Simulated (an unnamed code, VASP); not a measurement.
## One calculation of TiN, two programs

```
CELL_PARAMETERS angstrom
0.00000 2.12337 2.12337
2.12337 0.00000 2.12337
2.12337 2.12337 0.00000
ATOMIC_POSITIONS crystal
Ti 0.00000 0.00000 0.00000
N 0.50000 0.50000 0.50000
```

Alike in both runs: task relaxation of cell and atoms; functional PBE; k mesh 18 × 18 × 18; occupations fermi-dirac, width 0.15 eV; no spin polarisation.

|  | VASP | unnamed code |
| --- | --- | --- |
| version | VASP 6.6.1 | unnamed code |
| potentials or method | VASP PAW PBE potentials, release 64 (Ti_sv, N) | scalar-relativistic, plane waves, PAW |
| plane-wave cutoff (eV) | 600 | 420 |
| valence electrons in the cell | 17 | 17 |

The unnamed code gave:

```
gap on the k mesh at the Fermi level, each at its own relaxed structure (eV)  : none
relaxed volume (Å³/atom)                                                      : 9.59
relaxed length of the cell vector where the two differ most in proportion (Å) : 3.004
```

**Question.** Which values does VASP return?

**Answer.** gap on the k mesh at the Fermi level, each at its own relaxed structure (eV): none; relaxed volume (Å³/atom): 9.60; relaxed length of the cell vector where the two differ most in proportion (Å): 3.006.

A gap of «none» marks a metal or a gap that the smearing closes.

Time and hardware:

|  | VASP | unnamed code |
| --- | --- | --- |
| wall time | not given | 29 s |
| run on | 1 core | 1 thread |
| processor | Intel Xeon 8259CL | Intel Xeon at 2.5 GHz (Skylake/Cascade Lake) |
| launch command | `mpirun -np 1 vasp_std > vasp.out` | `dft run input.yaml --threads 1 --pin off --max-ram 2560MiB --backend cpu --events-out ev --progress --plain --runs-dir out` |

Each time is that of a single run on a shared host, so it is rough. The unnamed code's time covers its whole relaxation, of 4 steps. The unnamed code was a development build.
